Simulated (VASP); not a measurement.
# SnO2 (I4_1/amd) in VASP: relaxation of cell and atoms with LDA

Aim: the relaxation of cell and atoms of SnO2 with LDA.

Program: VASP 6.6.1. These are calculated values, not measurements. Logs are shortened: lines on timing, memory, paths and dates and some standing lists are left out, and cuts for length are marked.

## (1) The cell of the first run

It takes space group I4_1/amd (No. 141, tetragonal). Conventional cell: a = 4.000 Å, b = 4.000 Å, c = 10.247 Å, α = 90.00°, β = 90.00°, γ = 90.00°. Within 2.7 Å of Sn (site symmetry -4m2) lie 6 O at 2.06 to 2.09 Å. O (site symmetry 2mm) has 3 Sn at 2.06 to 2.09 Å and 2 O at 2.57 Å within 2.7 Å.

## (2) Relaxation of cell and atoms, LDA

Contents of INCAR:

```
  ALGO = Normal
  EDIFF = 1E-6
  EDIFFG = -0.01
  ENCUT = 600
  GGA = CA
  IBRION = 2
  ISIF = 3
  ISMEAR = 0
  LASPH = True
  LCHARG = False
  LREAL = False
  LWAVE = False
  NELM = 80
  NSW = 80
  PREC = Accurate
  SIGMA = 0.01
```

Contents of KPOINTS:

```
k-points
0
Gamma
  8 8 8
```

Contents of POSCAR:

```
SnO2
1.0
   -2.0000690000      2.0000690000      5.1236790000
    2.0000690000     -2.0000690000      5.1236790000
    2.0000690000      2.0000690000     -5.1236790000
Sn O
2 4
Direct
    0.7500000000      0.2500000000      0.5000000000
    0.0000000000      0.0000000000      0.0000000000
    0.7965230000      0.7965230000      0.0000000000
    0.9534770000      0.4534770000      0.5000000000
    0.2034770000      0.2034770000      0.0000000000
    0.5465230000      0.0465230000      0.5000000000
```

Potentials or basis: VASP PAW LDA potentials, release 64 (Sn_d, O).

The run is started by

```
> cat potpaw_LDA.64/Sn_d/POTCAR potpaw_LDA.64/O/POTCAR > POTCAR
> mpirun -np 1 vasp_std > vasp.out
```

OUTCAR:

```text
EDIFF = 1E-6
   EDIFFG = -0.01
   ENCUT = 600
   GGA = CA
   IBRION = 2
   ISIF = 3
   ISMEAR = 0
   LASPH = True
   LREAL = False
   NELM = 80
   NSW = 80
   PREC = Accurate

 ion  position               nearest neighbor table
   1  0.750  0.250  0.500-   3 2.06   5 2.06   3 2.06   5 2.06   4 2.09   6 2.09   2 3.25   2 3.25
                             2 3.25   2 3.25
   2  0.000  0.000  0.000-   6 2.06   4 2.06   6 2.06   4 2.06   3 2.09   5 2.09   1 3.25   1 3.25
                             1 3.25   1 3.25
   3  0.797  0.797  0.000-   1 2.06   1 2.06   2 2.09
   4  0.953  0.453  0.500-   2 2.06   2 2.06   1 2.09
   5  0.203  0.203  0.000-   1 2.06   1 2.06   2 2.09
   6  0.547  0.047  0.500-   2 2.06   2 2.06   1 2.09

  LATTYP: Found a body centered tetragonal cell.
 ALAT       =     4.0001380000
 C/A-ratio  =     2.5617511196

  Lattice vectors:

 A1 = (  -2.0000690000,   2.0000690000,   5.1236790000)
 A2 = (   2.0000690000,  -2.0000690000,   5.1236790000)
 A3 = (   2.0000690000,   2.0000690000,  -5.1236790000)

Analysis of symmetry for initial positions (statically):
=====================================================================
 Subroutine PRICEL returns:
 Original cell was already a primitive cell.

 Routine SETGRP: Setting up the symmetry group for a
 body centered tetragonal supercell.

 Subroutine GETGRP returns: Found 16 space group operations
 (whereof  8 operations were pure point group operations)
 out of a pool of 16 trial point group operations.

The static configuration has the point symmetry D_2d.
 The point group associated with its full space group is D_4h.

Analysis of symmetry for dynamics (positions and initial velocities):
=====================================================================
 Subroutine PRICEL returns:
 Original cell was already a primitive cell.

 Routine SETGRP: Setting up the symmetry group for a
 body centered tetragonal supercell.

 Subroutine GETGRP returns: Found 16 space group operations
 (whereof  8 operations were pure point group operations)
 out of a pool of 16 trial point group operations.

The dynamic configuration has the point symmetry D_2d.
 The point group associated with its full space group is D_4h.

 Subroutine INISYM returns: Found 16 space group operations
 (whereof  8 operations are pure point group operations),
 and found     1 'primitive' translations

----------------------------------------------------------------------------------------

                                     Primitive cell

  volume of cell :      81.9845

  direct lattice vectors                    reciprocal lattice vectors
    -2.000069000  2.000069000  5.123679000     0.000000000  0.249991375  0.097586129
     2.000069000 -2.000069000  5.123679000     0.249991375  0.000000000  0.097586129
     2.000069000  2.000069000 -5.123679000     0.249991375  0.249991375  0.000000000

  length of vectors
     5.852575374  5.852575374  5.852575374     0.268363076  0.268363076  0.353541193

  position of ions in fractional coordinates (direct lattice)
     0.750000000  0.250000000  0.500000000
     0.000000000  0.000000000  0.000000000
     0.796523000  0.796523000  0.000000000
     0.953477000  0.453477000  0.500000000
     0.203477000  0.203477000  0.000000000
     0.546523000  0.046523000  0.500000000

  ion indices of the primitive-cell ions
   primitive index   ion index
                 1           1
                 2           2
                 3           3
                 4           4
                 5           5
                 6           6

----------------------------------------------------------------------------------------

 KPOINTS: k-points

Automatic generation of k-mesh.
 Grid dimensions read from file:
 generate k-points for:    8    8    8

 Generating k-lattice:

  Cartesian coordinates                     Fractional coordinates (reciprocal lattice)
     0.000000000  0.031248922  0.012198266     0.125000000 -0.000000000  0.000000000
     0.031248922  0.000000000  0.012198266    -0.000000000  0.125000000  0.000000000
     0.031248922  0.031248922  0.000000000     0.000000000  0.000000000  0.125000000

  Length of vectors
     0.033545384  0.033545384  0.044192649

  Shift w.r.t. Gamma in fractional coordinates (k-lattice)
     0.000000000  0.000000000  0.000000000

 Subroutine IBZKPT returns following result:
 ===========================================

 Found     59 irreducible k-points:

 Following reciprocal coordinates:
            Coordinates               Weight
  0.000000  0.000000  0.000000      1.000000
  0.125000  0.000000  0.000000      8.000000
  0.250000  0.000000  0.000000      8.000000
  0.375000  0.000000 -0.000000      8.000000
  0.500000  0.000000  0.000000      4.000000
  0.125000  0.125000  0.000000      8.000000
[... 16 lines left out ...]
  0.250000  0.125000  0.125000     16.000000
  0.375000  0.125000  0.125000      8.000000
 [... further k-points ...]
   k-points           NKPTS =     59   k-points in BZ     NKDIM =     59   number of bands    NBANDS=     31
   number of dos      NEDOS =    301   number of ions     NIONS =      6
   total plane-waves  NPLWV = 110592
   dimension x,y,z NGX =    48 NGY =   48 NGZ =   48
   dimension x,y,z NGXF=    96 NGYF=   96 NGZF=   96
   ions per type =               2   4
   NGX,Y,Z   is equivalent  to a cutoff of  13.63, 13.63, 13.63 a.u.
   NGXF,Y,Z  is equivalent  to a cutoff of  27.27, 27.27, 27.27 a.u.
 SYSTEM =  unknown system
   PREC   = accura    normal or accurate (medium, high low for compatibility)
   ISTART =      0    job   : 0-new  1-cont  2-samecut
   ICHARG =      2    charge: 1-file 2-atom 10-const
   ISPIN  =      1    spin polarized calculation?
   LNONCOLLINEAR =      F non collinear calculations
   LSORBIT =      F    spin-orbit coupling
   LASPH  =      T    aspherical Exc in radial PAW
   ENCUT  =  600.0 eV  44.10 Ry    6.64 a.u.  11.69 11.69 11.69*2*pi/ulx,y,z
   NELM   =     80;   NELMIN=  2; NELMDL= -5     # of ELM steps
   EDIFF  = 0.1E-05   stopping-criterion for ELM
   LREAL  =      F    real-space projection
   EDIFFG = -.1E-01   stopping-criterion for IOM
   NSW    =     80    number of steps for IOM
   IBRION =      2    ionic relax: 0-MD 1-quasi-New 2-CG
   NFREE  =      1    steps in history (QN), initial steepest desc. (CG)
   ISIF   =      3    stress and relaxation
   ISYM   =      2    0-nonsym 1-usesym 2-fastsym
   POTIM  = 0.5000    time-step for ionic-motion
   TEBEG  =    0.0;   TEEND  =   0.0 temperature during run
   PSTRESS=    0.0 pullay stress
   NELECT =      52.0000    total number of electrons
   NUPDOWN=      -1.0000    fix difference up-down
   EMIN   =  10.00;   EMAX   =-10.00  energy-range for DOS
   EFERMI =   0.00;   METHOD = LEGACY
   ISMEAR =     0;   SIGMA  =   0.01  broadening in eV -4-tet -1-fermi 0-gaus
   EFERMI_NEDOS =   21; number of points for ismear=-14 and -15
   IALGO  =     38    algorithm
   IMIX   =      4    mixing-type and parameters
     AMIX     =   0.40;   BMIX     =  1.00
     AMIX_MAG =   1.60;   BMIX_MAG =  1.00
  volume/ion in A,a.u.               =      13.66        92.21
  Fermi-wavevector in a.u.,A,eV,Ry     =   1.406583  2.658056 26.918792  1.978475
  Thomas-Fermi vector in A             =   2.528929
   LORBIT       =      0    0 simple, 1 ext, 2 COOP (PROOUT), +10 PAW based schemes
   GGA     = CA    functional components
   LHFCALC =     F    Hartree Fock is set to
   AEXX    =    0.0000 exact exchange contribution
   IVDW    =     0    specifies the selected vdW correction
   LEPSILON=     F    determine dielectric tensor
   LRPA    =     F    only Hartree local field effects (RPA)
 conjugate gradient relaxation of ions
 non-spin polarized calculation
 Gauss-broadening in eV      SIGMA  =   0.01
  energy-cutoff  :      600.00
  volume of cell :       81.98
 maximum number of plane-waves:      2770
   NGX = 23   NGY = 23   NGZ = 23

--------------------------------------- Ionic step        1  -------------------------------------------

 number of electron      52.0000007 magnetization

 Free energy of the ion-electron system (eV)
  ---------------------------------------------------
  ext. energy  EPLUGINS =         0.00000000
  ---------------------------------------------------
  free energy    TOTEN  =       -41.73480283 eV

  energy without entropy =      -41.73480283  energy(sigma->0) =      -41.73480283

------------------------ aborting loop because EDIFF is reached ----------------------------------------

  FORCE on cell =-STRESS in cart. coord.  units (eV):
  Direction    XX          YY          ZZ          XY          YZ          ZX
  --------------------------------------------------------------------------------------
  -------------------------------------------------------------------------------------
  Total       -1.4914188     -1.4914188     -1.9741062      0.0000000     -0.0000000      0.0000000
  in kB      -29.1459571    -29.1459571    -38.5788462      0.0000000     -0.0000000      0.0000000
  external PRESSURE =     -32.2902534 kB  Pullay stress =       0.0000000 kB
[... 145 lines left out ...]
  energy  without entropy=      -41.7500309781  energy(sigma->0) =      -41.75003098

--------------------------------------- Ionic step        5  -------------------------------------------

 number of electron      52.0000005 magnetization

 Free energy of the ion-electron system (eV)
  ---------------------------------------------------
  ext. energy  EPLUGINS =         0.00000000
  ---------------------------------------------------
  free energy    TOTEN  =       -41.75015989 eV

  energy without entropy =      -41.75015989  energy(sigma->0) =      -41.75015989

 E-fermi :   4.0610     XC(G=0): -10.9542

 val. band max:        3.9206059130   @ k =   0.2500   0.2500   0.2500
 cond. band min:       5.6429734667   @ k =   0.0000   0.0000   0.0000
 fundamental gap:      1.7223675537
 Fermi energy:         4.0610224473

 k-point     1 :       0.0000    0.0000    0.0000
  band No.  band energies     occupation
      1     -16.3794      2.00000
      2     -16.3585      2.00000
      3     -16.2143      2.00000
      4     -15.6470      2.00000
      5     -15.5264      2.00000
      6     -15.5264      2.00000
[... 805 lines left out ...]
     30      12.1772      0.00000
     31      13.2443      0.00000

 [... further k-points ...]

------------------------ aborting loop because EDIFF is reached ----------------------------------------

  FORCE on cell =-STRESS in cart. coord.  units (eV):
  Direction    XX          YY          ZZ          XY          YZ          ZX
  --------------------------------------------------------------------------------------
  -------------------------------------------------------------------------------------
  Total        0.0171785      0.0171785      0.0549080      0.0000000      0.0000000      0.0000000
  in kB        0.3416520      0.3416520      1.0920293      0.0000000      0.0000000      0.0000000
  external PRESSURE =       0.5917778 kB  Pullay stress =       0.0000000 kB
[... 21 lines left out ...]
  FREE ENERGIE OF THE ION-ELECTRON SYSTEM (eV)
  ---------------------------------------------------
  free  energy   TOTEN  =       -41.7501598931 eV

  energy  without entropy=      -41.7501598931  energy(sigma->0) =      -41.75015989

 reached required accuracy - stopping structural energy minimisation
```

It took 7.5 min on 1 thread of Intel Xeon 6975P-C (Granite Rapids), shared host; peak memory 0.34 GiB.

What came out:

```yaml
Free_energy: -41.7502 eV
Relaxed_volume: 13.43 Å³/atom
Relaxed_cell: a = 5.818 Å, b = 5.818 Å, c = 5.818 Å, α = 140.03°, β = 140.03°, γ = 57.81°
Space_group_after_relaxing_to_0.1_Å: I4_1/amd (No. 141)
Energy_gained_by_relaxing: 2.6 meV/atom
Ionic_steps: 5
Pressure_after_relaxing: 0.1 GPa
Largest_force_after_relaxing: 0.009 eV/Å
Band_gap_on_the_k_mesh: 1.72 eV (least direct gap 2.12 eV)
```

Forces on the atoms (eV/Å):
```
Sn   0.000  0.000  0.000
Sn   0.000  0.000  0.000
O    0.000  0.000  0.009
O    0.000  0.000 -0.009
O    0.000  0.000 -0.009
O    0.000  0.000  0.009
```

Stress tensor (GPa, compression positive):
```
0.03 0.00 0.00
0.00 0.03 0.00
0.00 0.00 0.11
```

Step by step:
```
step  energy change (eV)  largest force (eV/Å)  pressure (GPa)  volume (Å³)
   1              0.0000                0.1593           -3.23        81.98
   2              0.0160                0.2769            4.88        78.76
   3             -0.0152                0.0094           -0.07        80.63
   4             -0.0152                0.0126            0.02        80.61
   5             -0.0154                0.0085            0.06        80.56
```

Final structure:
```cif
data_structure
_symmetry_space_group_name_H-M 'P 1'
_symmetry_Int_Tables_number 1
_cell_length_a 5.8181
_cell_length_b 5.8181
_cell_length_c 5.8181
_cell_angle_alpha 140.029
_cell_angle_beta 140.029
_cell_angle_gamma 57.809
_cell_volume 80.56
loop_
_atom_site_label
_atom_site_type_symbol
_atom_site_fract_x
_atom_site_fract_y
_atom_site_fract_z
_atom_site_occupancy
Sn1 Sn 0.75000 0.25000 0.50000 1
Sn2 Sn 0.00000 0.00000 0.00000 1
O1 O 0.79680 0.79680 0.00000 1
O2 O 0.95320 0.45320 0.50000 1
O3 O 0.20320 0.20320 0.00000 1
O4 O 0.54680 0.04680 0.50000 1
```

Caveat: spin-orbit coupling is left out, which moves the levels of the heavy elements.
